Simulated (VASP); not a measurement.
# Sb in VASP: single point with PBE

Aim: the single point of Sb with PBE.

All numbers are computed with VASP 6.6.1; they aren't measurements. Logs are shortened: lines on timing, memory, paths and dates and some standing lists are left out, and cuts for length are marked.

## Step 1: The cell of the first run

The cell holds a slab with vacuum, 2 atoms: a = 4.124 Å, b = 4.124 Å, c = 17.633 Å, α = 90.00°, β = 90.00°, γ = 120.00°.

## Step 2: Single point, PBE

File INCAR:

```
PREC = Accurate
ENCUT = 400
EDIFF = 1E-6
ISMEAR = -1
SIGMA = 0.05
LREAL = False
LASPH = True
NELM = 120
ALGO = Normal
ISIF = 2
LWAVE = False
LCHARG = False
LDIPOL = True
IDIPOL = 3
DIPOL = 0.5 0.5 0.500
GGA = PE
NBANDS = 12
GGA_COMPAT = False
NELMDL = -8
```

File KPOINTS:

```
regular mesh
0
Gamma
  12 12 1
```

File POSCAR:

```
Sb
1.0
    4.1241789107      0.0000000000      0.0000000000
   -2.0620894553      3.5716437064      0.0000000000
    0.0000000000      0.0000000000     17.6330000000
Sb
2
Direct
    0.3333333333      0.6666666667      0.4536948286
    0.6666666667      0.3333333333      0.5463051714
```

Potentials or basis: VASP PAW PBE potentials, release 64 (Sb).

Run with:

```sh
$ cat potpaw_PBE.64/Sb/POTCAR > POTCAR
$ mpirun -np 1 vasp_std > vasp.out
```

OUTCAR:

```text
PREC = Accurate
   ENCUT = 400
   EDIFF = 1E-6
   ISMEAR = -1
   LREAL = False
   LASPH = True
   NELM = 120
   ISIF = 2
   GGA = PE
   NELMDL = -8

 ion  position               nearest neighbor table
   1  0.333  0.667  0.454-   2 2.89   2 2.89   2 2.89
   2  0.667  0.333  0.546-   1 2.89   1 2.89   1 2.89

  LATTYP: Found a hexagonal cell.
 ALAT       =     4.1241789107
 C/A-ratio  =     4.2755177168

  Lattice vectors:

 A1 = (   4.1241789107,   0.0000000000,   0.0000000000)
 A2 = (  -2.0620894553,   3.5716437064,   0.0000000000)
 A3 = (   0.0000000000,   0.0000000000,  17.6330000000)

Analysis of symmetry for initial positions (statically):
=====================================================================
 Subroutine PRICEL returns:
 Original cell was already a primitive cell.

 Routine SETGRP: Setting up the symmetry group for a
 hexagonal supercell.

 Subroutine GETGRP returns: Found 12 space group operations
 (whereof 12 operations were pure point group operations)
 out of a pool of 24 trial point group operations.

The static configuration has the point symmetry D_3d.

Analysis of symmetry for dynamics (positions and initial velocities):
=====================================================================
 Subroutine PRICEL returns:
 Original cell was already a primitive cell.

 Routine SETGRP: Setting up the symmetry group for a
 hexagonal supercell.

 Subroutine GETGRP returns: Found 12 space group operations
 (whereof 12 operations were pure point group operations)
 out of a pool of 24 trial point group operations.

The dynamic configuration has the point symmetry D_3d.

 Subroutine INISYM returns: Found 12 space group operations
 (whereof 12 operations are pure point group operations),
 and found     1 'primitive' translations

----------------------------------------------------------------------------------------

                                     Primitive cell

  volume of cell :     259.7358

  direct lattice vectors                    reciprocal lattice vectors
     4.124178911  0.000000000  0.000000000     0.242472507  0.139991567  0.000000000
    -2.062089455  3.571643706  0.000000000     0.000000000  0.279983134  0.000000000
     0.000000000  0.000000000 17.633000000     0.000000000  0.000000000  0.056711847

  length of vectors
     4.124178911  4.124178911 17.633000000     0.279983134  0.279983134  0.056711847

  position of ions in fractional coordinates (direct lattice)
     0.333333333  0.666666667  0.453694829
     0.666666667  0.333333333  0.546305171

  ion indices of the primitive-cell ions
   primitive index   ion index
                 1           1
                 2           2

----------------------------------------------------------------------------------------

 KPOINTS: regular mesh

Automatic generation of k-mesh.
 Grid dimensions read from file:
 generate k-points for:   12   12    1

 Generating k-lattice:

  Cartesian coordinates                     Fractional coordinates (reciprocal lattice)
     0.020206042  0.011665964  0.000000000     0.083333333 -0.000000000  0.000000000
     0.000000000  0.023331928  0.000000000     0.000000000  0.083333333  0.000000000
     0.000000000  0.000000000  0.056711847     0.000000000  0.000000000  1.000000000

  Length of vectors
     0.023331928  0.023331928  0.056711847

  Shift w.r.t. Gamma in fractional coordinates (k-lattice)
     0.000000000  0.000000000  0.000000000

 Subroutine IBZKPT returns following result:
 ===========================================

 Found     19 irreducible k-points:

 Following reciprocal coordinates:
            Coordinates               Weight
  0.000000  0.000000  0.000000      1.000000
  0.083333  0.000000  0.000000      6.000000
  0.166667  0.000000  0.000000      6.000000
  0.250000  0.000000  0.000000      6.000000
  0.333333  0.000000  0.000000      6.000000
  0.416667  0.000000  0.000000      6.000000
[... 11 lines left out ...]
  0.333333  0.250000  0.000000     12.000000
  0.333333  0.333333  0.000000      2.000000
   k-points           NKPTS =     19   k-points in BZ     NKDIM =     19   number of bands    NBANDS=     12
   number of dos      NEDOS =    301   number of ions     NIONS =      2
   total plane-waves  NPLWV =  94080
   dimension x,y,z NGX =    28 NGY =   28 NGZ =  120
   dimension x,y,z NGXF=    56 NGYF=   56 NGZF=  240
   ions per type =               2
   NGX,Y,Z   is equivalent  to a cutoff of  11.29, 11.29, 11.31 a.u.
   NGXF,Y,Z  is equivalent  to a cutoff of  22.57, 22.57, 22.63 a.u.
 SYSTEM =  unknown system
   PREC   = accura    normal or accurate (medium, high low for compatibility)
   ISTART =      0    job   : 0-new  1-cont  2-samecut
   ICHARG =      2    charge: 1-file 2-atom 10-const
   ISPIN  =      1    spin polarized calculation?
   LNONCOLLINEAR =      F non collinear calculations
   LSORBIT =      F    spin-orbit coupling
   LASPH  =      T    aspherical Exc in radial PAW
   ENCUT  =  400.0 eV  29.40 Ry    5.42 a.u.   6.73  6.73 28.75*2*pi/ulx,y,z
   NELM   =    120;   NELMIN=  2; NELMDL= -8     # of ELM steps
   EDIFF  = 0.1E-05   stopping-criterion for ELM
   LREAL  =      F    real-space projection
   EDIFFG = 0.1E-04   stopping-criterion for IOM
   NSW    =      0    number of steps for IOM
   IBRION =     -1    ionic relax: 0-MD 1-quasi-New 2-CG
   NFREE  =      0    steps in history (QN), initial steepest desc. (CG)
   ISIF   =      2    stress and relaxation
   ISYM   =      2    0-nonsym 1-usesym 2-fastsym
   POTIM  = 0.5000    time-step for ionic-motion
   TEBEG  =    0.0;   TEEND  =   0.0 temperature during run
   PSTRESS=    0.0 pullay stress
   NELECT =      10.0000    total number of electrons
   NUPDOWN=      -1.0000    fix difference up-down
   EMIN   =  10.00;   EMAX   =-10.00  energy-range for DOS
   EFERMI =   0.00;   METHOD = LEGACY
   ISMEAR =    -1;   SIGMA  =   0.05  broadening in eV -4-tet -1-fermi 0-gaus
   EFERMI_NEDOS =   21; number of points for ismear=-14 and -15
   IALGO  =     38    algorithm
   IMIX   =      4    mixing-type and parameters
     AMIX     =   0.40;   BMIX     =  1.00
     AMIX_MAG =   1.60;   BMIX_MAG =  1.00
  volume/ion in A,a.u.               =     129.87       876.39
  Fermi-wavevector in a.u.,A,eV,Ry     =   0.552795  1.044631  4.157702  0.305582
  Thomas-Fermi vector in A             =   1.585390
   LORBIT       =      0    0 simple, 1 ext, 2 COOP (PROOUT), +10 PAW based schemes
   GGA     = PE    functional components
   LHFCALC =     F    Hartree Fock is set to
   AEXX    =    0.0000 exact exchange contribution
   IVDW    =     0    specifies the selected vdW correction
   LEPSILON=     F    determine dielectric tensor
   LRPA    =     F    only Hartree local field effects (RPA)
 non-spin polarized calculation
  energy-cutoff  :      400.00
  volume of cell :      259.74
 maximum number of plane-waves:      4749
 NGX is ok and might be reduce to    28
   NGX = 13   NGY = 13   NGZ = 57

 number of electron      10.0000001 magnetization

 dipolmoment           0.000000      0.000000     -0.000000 electrons x Angstroem

 Free energy of the ion-electron system (eV)
  ---------------------------------------------------
  ext. energy  EPLUGINS =         0.00000000
  ---------------------------------------------------
  free energy    TOTEN  =        -8.10628016 eV

  energy without entropy =       -8.10628001  energy(sigma->0) =       -8.10628009

 E-fermi :  -1.6000     XC(G=0):  -3.0372

 val. band max:       -2.2295571452   @ k =   0.0000   0.0000   0.0000
 cond. band min:      -0.9081831977   @ k =   0.3333   0.0000   0.0000
 fundamental gap:      1.3213739475
 Fermi energy:        -1.6000025245

 k-point     1 :       0.0000    0.0000    0.0000
  band No.  band energies     occupation
      1     -13.4654      2.00000
      2      -8.4598      2.00000
      3      -2.7514      2.00000
      4      -2.2296      1.99999
      5      -2.2296      1.99999
      6      -0.6745      0.00000
      7       0.5790      0.00000
      8       0.5790      0.00000
      9       2.1613      0.00000
     10       2.3143      0.00000
     11       3.4349      0.00000
     12       4.1898      0.00000

 k-point     2 :       0.0833    0.0000    0.0000
  band No.  band energies     occupation
      1     -13.3921      2.00000
      2      -8.4593      2.00000
      3      -2.9498      2.00000
      4      -2.7203      2.00000
      5      -2.3974      2.00000
      6      -0.1665      0.00000
      7       0.4845      0.00000
      8       0.7437      0.00000
      9       2.2586      0.00000
     10       2.3981      0.00000
     11       3.5084      0.00000
     12       4.2720      0.00000

 k-point     3 :       0.1667    0.0000    0.0000
  band No.  band energies     occupation
      1     -13.1745      2.00000
      2      -8.4926      2.00000
      3      -4.0032      2.00000
      4      -2.7711      2.00000
      5      -2.6612      2.00000
      6      -0.4303      0.00000
      7       1.0641      0.00000
      8       1.0670      0.00000
      9       2.4878      0.00000
     10       2.6499      0.00000
     11       3.6402      0.00000
     12       4.3728      0.00000

 k-point     4 :       0.2500    0.0000    0.0000
  band No.  band energies     occupation
      1     -12.8214      2.00000
      2      -8.6661      2.00000
      3      -4.8103      2.00000
      4      -3.1683      2.00000
      5      -2.7014      2.00000
      6      -0.8398      0.00000
      7       1.2516      0.00000
      8       1.3015      0.00000
      9       2.7407      0.00000
     10       3.0292      0.00000
     11       3.8553      0.00000
     12       4.5724      0.00000

 k-point     5 :       0.3333    0.0000    0.0000
  band No.  band energies     occupation
      1     -12.3556      2.00000
      2      -9.0840      2.00000
      3      -5.1826      2.00000
      4      -3.4922      2.00000
      5      -2.9947      2.00000
      6      -0.9082      0.00000
      7       0.8825      0.00000
      8       1.3814      0.00000
      9       3.2066      0.00000
     10       3.2936      0.00000
     11       3.9911      0.00000
     12       4.9705      0.00000
[... 153 lines left out ...]
      1     -11.3340      2.00000
      2     -10.1039      2.00000
      3      -5.3001      2.00000
      4      -4.2782      2.00000
      5      -3.6298      2.00000
      6      -0.1151      0.00000
      7       0.7185      0.00000
      8       1.1018      0.00000
      9       3.3018      0.00000
     10       4.9617      0.00000
     11       5.1219      0.00000
     12       5.2288      0.00000

 k-point    17 :       0.2500    0.2500    0.0000
  band No.  band energies     occupation
      1     -11.6643      2.00000
      2      -9.7081      2.00000
      3      -5.2216      2.00000
      4      -4.6708      2.00000
      5      -3.2331      2.00000
      6      -0.1575      0.00000
      7       0.5829      0.00000
      8       1.6686      0.00000
      9       3.8934      0.00000
     10       4.1630      0.00000
     11       4.5605      0.00000
     12       4.5869      0.00000

 k-point    18 :       0.3333    0.2500    0.0000
  band No.  band energies     occupation
      1     -11.1699      2.00000
      2     -10.2051      2.00000
      3      -5.5416      2.00000
      4      -4.3170      2.00000
      5      -3.6196      2.00000
      6      -0.4581      0.00000
      7       1.0433      0.00000
      8       1.4936      0.00000
      9       4.0446      0.00000
     10       4.6304      0.00000
     11       4.9126      0.00000
     12       5.2241      0.00000

 k-point    19 :       0.3333    0.3333    0.0000
  band No.  band energies     occupation
      1     -10.6776      2.00000
      2     -10.6776      2.00000
      3      -5.7102      2.00000
      4      -3.9612      2.00000
      5      -3.9612      2.00000
      6      -0.6526      0.00000
      7       1.4100      0.00000
      8       1.4100      0.00000
      9       4.4184      0.00000
     10       5.0451      0.00000
     11       5.0451      0.00000
     12       5.5154      0.00000

------------------------ aborting loop because EDIFF is reached ----------------------------------------

 vacuum level on the upper side and lower side of the slab       (xc-potential included)        -0.130        -0.130

  FORCE on cell =-STRESS in cart. coord.  units (eV):
  Direction    XX          YY          ZZ          XY          YZ          ZX
  --------------------------------------------------------------------------------------
  -------------------------------------------------------------------------------------
  Total        0.0148676      0.0148676      0.1367420      0.0000000      0.0000000      0.0000000
  in kB        0.0917107      0.0917107      0.8434916      0.0000000      0.0000000      0.0000000
  external PRESSURE =       0.3423043 kB  Pullay stress =       0.0000000 kB

 VOLUME and BASIS-vectors are now :
 -----------------------------------------------------------------------------
  energy-cutoff  :      400.00
  volume of cell :      259.74
      direct lattice vectors                 reciprocal lattice vectors
     4.124178911  0.000000000  0.000000000     0.242472507  0.139991567  0.000000000
    -2.062089455  3.571643706  0.000000000     0.000000000  0.279983134  0.000000000
     0.000000000  0.000000000 17.633000000     0.000000000  0.000000000  0.056711847

 POSITION                                       TOTAL-FORCE (eV/Angst)
 -----------------------------------------------------------------------------------
     -0.00000      2.38110      8.00000         0.000000      0.000000     -0.086595
      2.06209      1.19055      9.63300        -0.000000     -0.000000      0.086595
 -----------------------------------------------------------------------------------
    total drift:                               -0.000000     -0.000000      0.000000

  FREE ENERGIE OF THE ION-ELECTRON SYSTEM (eV)
  ---------------------------------------------------
  free  energy   TOTEN  =        -8.1062801629 eV

  energy  without entropy=       -8.1062800102  energy(sigma->0) =       -8.10628009

 vacuum level on the upper side and lower side of the slab         2.587         2.587
```

Run time: 57 s. Hardware: 1 thread of Intel Xeon 8481C, shared host; peak memory 0.27 GiB.

Results:

* Free energy: -8.1063 eV
* Largest force: 0.087 eV/Å
* Band gap on the k mesh: 1.32 eV (least direct gap 1.56 eV)

Forces on the atoms (eV/Å):
```
Sb   0.000  0.000 -0.087
Sb   0.000  0.000  0.087
```

Levels at points of the mesh, in eV from the valence-band top:
```
           k point  band 1  band 2  band 3  band 4  band 5  band 6  band 7  band 8  band 9  band 10
(0.00, 0.00, 0.00)  -11.24   -6.23   -0.52    0.00    0.00    1.56    2.81    2.81    4.39     4.54
(0.50, 0.00, 0.00)   -9.33   -7.75   -2.88   -1.54   -1.40    1.65    2.52    3.60    5.13     6.86
```

Caveat: spin-orbit coupling is left out, which moves the levels of the heavy elements.
